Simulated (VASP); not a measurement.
# AlNi in VASP: single point with LDA

Aim: the single point of AlNi with LDA.

Program: VASP 6.6.1. These are calculated values, not measurements. Logs are shortened: lines on timing, memory, paths and dates and some standing lists are left out, and cuts for length are marked.

## 1. The cell of the first run

The cell holds a slab with vacuum, 12 atoms: a = 2.832 Å, b = 4.006 Å, c = 24.014 Å, α = 90.00°, β = 90.00°, γ = 90.00°.

## 2. Single point, LDA

File INCAR:

```
PREC = Accurate
ENCUT = 520
EDIFF = 1E-6
ISMEAR = 1
SIGMA = 0.1
LREAL = False
LASPH = True
NELM = 120
ALGO = Normal
ISIF = 2
LWAVE = False
LCHARG = False
LDIPOL = True
IDIPOL = 3
DIPOL = 0.5 0.5 0.500
GGA = CA
NBANDS = 51
GGA_COMPAT = False
NELMDL = -8
```

File KPOINTS:

```
Automatic mesh
0
Gamma
  14 10 1
```

File POSCAR:

```
AlNi
1.0
    2.8323626019      0.0000000000      0.0000000000
    0.0000000000      4.0055656166      0.0000000000
    0.0000000000      0.0000000000     24.0138873025
Ni Al
6 6
Direct
    0.0000000000      0.0000000000      0.2965942520
    0.0000000000      0.5000000000      0.3754616713
    0.0000000000      0.0000000000      0.4578342437
    0.0000000000      0.5000000000      0.5421671365
    0.0000000000      0.0000000000      0.6245396766
    0.0000000000      0.5000000000      0.7034071348
    0.5000000000      0.5000000000      0.2880077694
    0.5000000000      0.0000000000      0.3750931120
    0.5000000000      0.5000000000      0.4586336769
    0.5000000000      0.0000000000      0.5413676948
    0.5000000000      0.5000000000      0.6249082901
    0.5000000000      1.0000000000      0.7119935897
```

Potentials or basis: VASP PAW LDA potentials, release 64 (Ni, Al).

The run is started by

```
cat potpaw_LDA.64/Ni/POTCAR potpaw_LDA.64/Al/POTCAR > POTCAR
mpirun -np 1 vasp_std > vasp.out
```

OUTCAR:

```text
PREC = Accurate
   ENCUT = 520
   EDIFF = 1E-6
   ISMEAR = 1
   LREAL = False
   LASPH = True
   NELM = 120
   ISIF = 2
   GGA = CA
   NELMDL = -8

 ion  position               nearest neighbor table
   1  0.000  0.000  0.297-   8 2.36   8 2.36   7 2.46   7 2.46   7 2.46   7 2.46   2 2.76   2 2.76

   2  0.000  0.500  0.375-   9 2.45   9 2.45   8 2.45   8 2.45   8 2.45   8 2.45   7 2.53   7 2.53
                             1 2.76   1 2.76   3 2.81   3 2.81
   3  0.000  0.000  0.458-   8 2.44   8 2.44   9 2.45   9 2.45   9 2.45   9 2.45  10 2.46  10 2.46
                             2 2.81   2 2.81   4 2.85   4 2.85
   4  0.000  0.500  0.542-  11 2.44  11 2.44  10 2.45  10 2.45  10 2.45  10 2.45   9 2.46   9 2.46
                             5 2.81   5 2.81   3 2.85   3 2.85
   5  0.000  0.000  0.625-  10 2.45  10 2.45  11 2.45  11 2.45  11 2.45  11 2.45  12 2.53  12 2.53
                             6 2.76   6 2.76   4 2.81   4 2.81
   6  0.000  0.500  0.703-  11 2.36  11 2.36  12 2.46  12 2.46  12 2.46  12 2.46   5 2.76   5 2.76

   7  0.500  0.500  0.288-   1 2.46   1 2.46   1 2.46   1 2.46   2 2.53   2 2.53   8 2.90   8 2.90

   8  0.500  0.000  0.375-   1 2.36   1 2.36   3 2.44   3 2.44   2 2.45   2 2.45   2 2.45   2 2.45
                             9 2.83   9 2.83   7 2.90   7 2.90
   9  0.500  0.500  0.459-   2 2.45   2 2.45   3 2.45   3 2.45   3 2.45   3 2.45   4 2.46   4 2.46
                            10 2.82  10 2.82   8 2.83   8 2.83
  10  0.500  0.000  0.541-   5 2.45   5 2.45   4 2.45   4 2.45   4 2.45   4 2.45   3 2.46   3 2.46
                             9 2.82   9 2.82  11 2.83  11 2.83
  11  0.500  0.500  0.625-   6 2.36   6 2.36   4 2.44   4 2.44   5 2.45   5 2.45   5 2.45   5 2.45
                            10 2.83  10 2.83  12 2.90  12 2.90
  12  0.500  0.000  0.712-   6 2.46   6 2.46   6 2.46   6 2.46   5 2.53   5 2.53  11 2.90  11 2.90

  LATTYP: Found a simple orthorhombic cell.
 ALAT       =     2.8323626019
 B/A-ratio  =     1.4142135664
 C/A-ratio  =     8.4783944282

  Lattice vectors:

 A1 = (   2.8323626019,   0.0000000000,   0.0000000000)
 A2 = (   0.0000000000,   4.0055656166,   0.0000000000)
 A3 = (   0.0000000000,   0.0000000000,  24.0138873025)

Analysis of symmetry for initial positions (statically):
=====================================================================
 Subroutine PRICEL returns:
 Original cell was already a primitive cell.

 Routine SETGRP: Setting up the symmetry group for a
 simple orthorhombic supercell.

 Subroutine GETGRP returns: Found  8 space group operations
 (whereof  4 operations were pure point group operations)
 out of a pool of  8 trial point group operations.

The static configuration has the point symmetry C_2v.
 The point group associated with its full space group is D_2h.

Analysis of symmetry for dynamics (positions and initial velocities):
=====================================================================
 Subroutine PRICEL returns:
 Original cell was already a primitive cell.

 Routine SETGRP: Setting up the symmetry group for a
 simple orthorhombic supercell.

 Subroutine GETGRP returns: Found  8 space group operations
 (whereof  4 operations were pure point group operations)
 out of a pool of  8 trial point group operations.

The dynamic configuration has the point symmetry C_2v.
 The point group associated with its full space group is D_2h.

 Subroutine INISYM returns: Found  8 space group operations
 (whereof  4 operations are pure point group operations),
 and found     1 'primitive' translations

----------------------------------------------------------------------------------------

                                     Primitive cell

  volume of cell :     272.4427

  direct lattice vectors                    reciprocal lattice vectors
     2.832362602  0.000000000  0.000000000     0.353062139  0.000000000  0.000000000
     0.000000000  4.005565617  0.000000000     0.000000000  0.249652632  0.000000000
     0.000000000  0.000000000 24.013887302     0.000000000  0.000000000  0.041642571

  length of vectors
     2.832362602  4.005565617 24.013887302     0.353062139  0.249652632  0.041642571

  position of ions in fractional coordinates (direct lattice)
     0.000000000  0.000000000  0.296594252
     0.000000000  0.500000000  0.375461671
     0.000000000  0.000000000  0.457834244
     0.000000000  0.500000000  0.542167136
[... 46 lines left out ...]
 ===========================================

 Found     48 irreducible k-points:

 Following reciprocal coordinates:
            Coordinates               Weight
  0.000000  0.000000  0.000000      1.000000
  0.071429  0.000000  0.000000      2.000000
  0.142857  0.000000  0.000000      2.000000
  0.214286  0.000000  0.000000      2.000000
  0.285714  0.000000  0.000000      2.000000
  0.357143  0.000000  0.000000      2.000000
[... 16 lines left out ...]
  0.428571  0.200000  0.000000      4.000000
  0.500000  0.200000  0.000000      2.000000
 [... further k-points ...]
   k-points           NKPTS =     48   k-points in BZ     NKDIM =     48   number of bands    NBANDS=     51
   number of dos      NEDOS =    301   number of ions     NIONS =     12
   total plane-waves  NPLWV = 129600
   dimension x,y,z NGX =    24 NGY =   30 NGZ =  180
   dimension x,y,z NGXF=    48 NGYF=   60 NGZF=  360
   ions per type =               6   6
   NGX,Y,Z   is equivalent  to a cutoff of  14.09, 12.45, 12.46 a.u.
   NGXF,Y,Z  is equivalent  to a cutoff of  28.17, 24.90, 24.92 a.u.
 SYSTEM =  unknown system
   PREC   = accura    normal or accurate (medium, high low for compatibility)
   ISTART =      0    job   : 0-new  1-cont  2-samecut
   ICHARG =      2    charge: 1-file 2-atom 10-const
   ISPIN  =      1    spin polarized calculation?
   LNONCOLLINEAR =      F non collinear calculations
   LSORBIT =      F    spin-orbit coupling
   LASPH  =      T    aspherical Exc in radial PAW
   ENCUT  =  520.0 eV  38.22 Ry    6.18 a.u.   5.27  7.45 44.65*2*pi/ulx,y,z
   NELM   =    120;   NELMIN=  2; NELMDL= -8     # of ELM steps
   EDIFF  = 0.1E-05   stopping-criterion for ELM
   LREAL  =      F    real-space projection
   EDIFFG = 0.1E-04   stopping-criterion for IOM
   NSW    =      0    number of steps for IOM
   IBRION =     -1    ionic relax: 0-MD 1-quasi-New 2-CG
   NFREE  =      0    steps in history (QN), initial steepest desc. (CG)
   ISIF   =      2    stress and relaxation
   ISYM   =      2    0-nonsym 1-usesym 2-fastsym
   POTIM  = 0.5000    time-step for ionic-motion
   TEBEG  =    0.0;   TEEND  =   0.0 temperature during run
   PSTRESS=    0.0 pullay stress
   NELECT =      78.0000    total number of electrons
   NUPDOWN=      -1.0000    fix difference up-down
   EMIN   =  10.00;   EMAX   =-10.00  energy-range for DOS
   EFERMI =   0.00;   METHOD = LEGACY
   ISMEAR =     1;   SIGMA  =   0.10  broadening in eV -4-tet -1-fermi 0-gaus
   EFERMI_NEDOS =   21; number of points for ismear=-14 and -15
   IALGO  =     38    algorithm
   IMIX   =      4    mixing-type and parameters
     AMIX     =   0.40;   BMIX     =  1.00
     AMIX_MAG =   1.60;   BMIX_MAG =  1.00
  volume/ion in A,a.u.               =      22.70       153.21
  Fermi-wavevector in a.u.,A,eV,Ry     =   1.078983  2.038982 15.839964  1.164205
  Thomas-Fermi vector in A             =   2.214936
   LORBIT       =      0    0 simple, 1 ext, 2 COOP (PROOUT), +10 PAW based schemes
   GGA     = CA    functional components
   LHFCALC =     F    Hartree Fock is set to
   AEXX    =    0.0000 exact exchange contribution
   IVDW    =     0    specifies the selected vdW correction
   LEPSILON=     F    determine dielectric tensor
   LRPA    =     F    only Hartree local field effects (RPA)
 non-spin polarized calculation
 Methfessel and Paxton  Order N= 1 SIGMA  =   0.10
  energy-cutoff  :      520.00
  volume of cell :      272.44
 maximum number of plane-waves:      7372
 NGX is ok and might be reduce to    24
   NGX = 11   NGY = 15   NGZ = 89

 dipolmoment           0.000000      0.000000     -0.000000 electrons x Angstroem

 number of electron      77.9999946 magnetization

 dipolmoment           0.000000      0.000000      0.000006 electrons x Angstroem

 Free energy of the ion-electron system (eV)
  ---------------------------------------------------
  ext. energy  EPLUGINS =         0.00000000
  ---------------------------------------------------
  free energy    TOTEN  =       -70.50634415 eV

  energy without entropy =      -70.50730662  energy(sigma->0) =      -70.50666498

 E-fermi :   2.7680     XC(G=0):  -7.1681

 val. band max:        2.7575886884   @ k =   0.3571   0.2000   0.0000
 cond. band min:       2.7688561268   @ k =   0.3571   0.5000   0.0000
 fundamental gap:      0.0112674383
 Fermi energy:         2.7680281079

 k-point     1 :       0.0000    0.0000    0.0000
  band No.  band energies     occupation
      1      -8.4148      2.00000
      2      -7.6576      2.00000
      3      -6.5425      2.00000
      4      -5.1729      2.00000
      5      -3.7021      2.00000
      6      -2.8449      2.00000
[... 1285 lines left out ...]
     50       6.8874      0.00000
     51       6.9203      0.00000

 [... further k-points ...]

------------------------ aborting loop because EDIFF is reached ----------------------------------------

 vacuum level on the upper side and lower side of the slab       (xc-potential included)        -0.177        -0.177

  FORCE on cell =-STRESS in cart. coord.  units (eV):
  Direction    XX          YY          ZZ          XY          YZ          ZX
  --------------------------------------------------------------------------------------
  -------------------------------------------------------------------------------------
  Total       -4.4029870     -4.9359369      0.3233536      0.0000000      0.0000000      0.0000000
  in kB      -25.8930264    -29.0271912      1.9015738      0.0000000      0.0000000      0.0000000
  external PRESSURE =     -17.6728813 kB  Pullay stress =       0.0000000 kB

 VOLUME and BASIS-vectors are now :
 -----------------------------------------------------------------------------
  energy-cutoff  :      520.00
  volume of cell :      272.44
      direct lattice vectors                 reciprocal lattice vectors
     2.832362602  0.000000000  0.000000000     0.353062139  0.000000000  0.000000000
     0.000000000  4.005565617  0.000000000     0.000000000  0.249652632  0.000000000
     0.000000000  0.000000000 24.013887302     0.000000000  0.000000000  0.041642571

 POSITION                                       TOTAL-FORCE (eV/Angst)
 -----------------------------------------------------------------------------------
      0.00000      0.00000      7.12238         0.000000      0.000000     -0.036967
      0.00000      2.00278      9.01629         0.000000      0.000000     -0.000809
      0.00000      0.00000     10.99438         0.000000      0.000000     -0.003328
      0.00000      2.00278     13.01954         0.000000      0.000000      0.003328
      0.00000      0.00000     14.99763         0.000000      0.000000      0.000809
      0.00000      2.00278     16.89154         0.000000      0.000000      0.036967
      1.41618      2.00278      6.91619         0.000000      0.000000     -0.005964
      1.41618      0.00000      9.00744         0.000000      0.000000      0.018336
      1.41618      2.00278     11.01358         0.000000      0.000000     -0.002330
      1.41618      0.00000     13.00034         0.000000      0.000000      0.002330
      1.41618      2.00278     15.00648         0.000000      0.000000     -0.018336
      1.41618      0.00000     17.09773         0.000000      0.000000      0.005964
 -----------------------------------------------------------------------------------
    total drift:                                0.000000      0.000000      0.000678

  FREE ENERGIE OF THE ION-ELECTRON SYSTEM (eV)
  ---------------------------------------------------
  free  energy   TOTEN  =       -70.5063441544 eV

  energy  without entropy=      -70.5073066236  energy(sigma->0) =      -70.50666498

 vacuum level on the upper side and lower side of the slab         7.594         7.594
```

Wall time 35 min (1 thread of Intel Xeon 8259CL, shared host); peak memory 0.61 GiB.

Results:

```
Free energy            : -70.5063 eV
Largest force          : 0.037 eV/Å
Band gap on the k mesh : zero (bands 39 and 40 overlap by 1.27 eV)
```

Forces on the atoms (eV/Å):
```
Ni   0.000  0.000 -0.037
Ni   0.000  0.000 -0.001
Ni   0.000  0.000 -0.003
Ni   0.000  0.000  0.003
Ni   0.000  0.000  0.001
Ni   0.000  0.000  0.037
Al   0.000  0.000 -0.006
Al   0.000  0.000  0.018
Al   0.000  0.000 -0.002
Al   0.000  0.000  0.002
Al   0.000  0.000 -0.018
Al   0.000  0.000  0.006
```

Levels at points of the mesh, in eV from the Fermi level:
| k point | band 36 | band 37 | band 38 | band 39 | band 40 | band 41 | band 42 | band 43 |
| --- | --- | --- | --- | --- | --- | --- | --- | --- |
| (0.00, 0.00, 0.00) | -1.38 | -1.35 | -1.27 | -0.48 | 0.55 | 1.84 | 2.05 | 2.51 |
| (0.50, 0.00, 0.00) | -0.58 | -0.40 | -0.19 | 0.26 | 0.31 | 1.43 | 1.98 | 2.44 |
| (0.00, 0.50, 0.00) | -1.30 | -0.92 | -0.92 | -0.37 | -0.37 | 0.61 | 0.61 | 1.45 |
| (0.50, 0.50, 0.00) | -0.99 | -0.97 | -0.97 | -0.65 | -0.65 | -0.50 | -0.50 | 1.87 |
